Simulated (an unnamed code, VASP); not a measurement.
**Ir in VASP and in the unnamed code**

```xyz
2
Lattice="0.0000 -1.9054 -1.9054 0.0000 1.9054 -1.9054 3.8108 0.0000 0.0000" Properties=species:S:1:pos:R:3 pbc="T T T"
Ir    1.8840   -0.0384   -1.9054
Ir    0.0214    0.0384    0.0000
```

Change from the starting cell: mode 4 frozen in at -0.038 Å and mode 6 at -0.021 Å (largest displacements).

Alike in both runs: task single point; functional LDA; k mesh 16 × 16 × 12; occupations gaussian, width 0.15 eV; no spin polarisation.

|  | VASP | unnamed code |
| --- | --- | --- |
| version | VASP 6.6.1 | unnamed code |
| potentials or method | VASP PAW LDA potentials, release 64 (Ir) | scalar-relativistic, plane waves, PAW |
| plane-wave cutoff (eV) | 520 | 420 |
| valence electrons in the cell | 18 | 34 |

The unnamed code gave:

| Quantity | Value |
| --- | --- |
| gap on the k mesh at the Fermi level (eV) | none |
| pressure (GPa) | 1.2 |
| traceless stress, the component that is largest in VASP (GPa) | 1.21 |
| rms of the force components (eV/Å) | 0.497 |

Q: Estimate VASP's values.

A: gap on the k mesh at the Fermi level (eV): none; pressure (GPa): 4.0; traceless stress, the component that is largest in VASP (GPa): 1.22; rms of the force components (eV/Å): 0.512.

The unnamed code warns that its potentials were made for another functional, while VASP's fit it. LDA's correlation is that of Perdew and Zunger in VASP and of Perdew and Wang (1992) in the unnamed code. Atom by atom the forces differ by 0.016 eV/Å (rms over components). A gap of «none» marks a metal or a gap that the smearing closes. VASP's potentials hold 18 valence electrons a cell and the unnamed code's 34, so a difference there can come from the potentials and not from the codes.

Spin-orbit coupling is off throughout.

Cost of the runs:

|  | VASP | unnamed code |
| --- | --- | --- |
| wall time | not given | 21 s |
| run on | 1 core | 2 threads |
| processor | Intel Xeon Platinum 8488C (Sapphire Rapids) | Arm Neoverse N1 |
| launch command | `mpirun -np 1 vasp_std > vasp.out` | `dft run input.yaml --threads 2 --pin off --max-ram 4096MiB --backend cpu --events-out ev --progress --plain --runs-dir out` |

Each run was timed once on a shared host, so it is rough. A time includes anything else that the run computed. The unnamed code was a development build. These times show the scale of the cost.
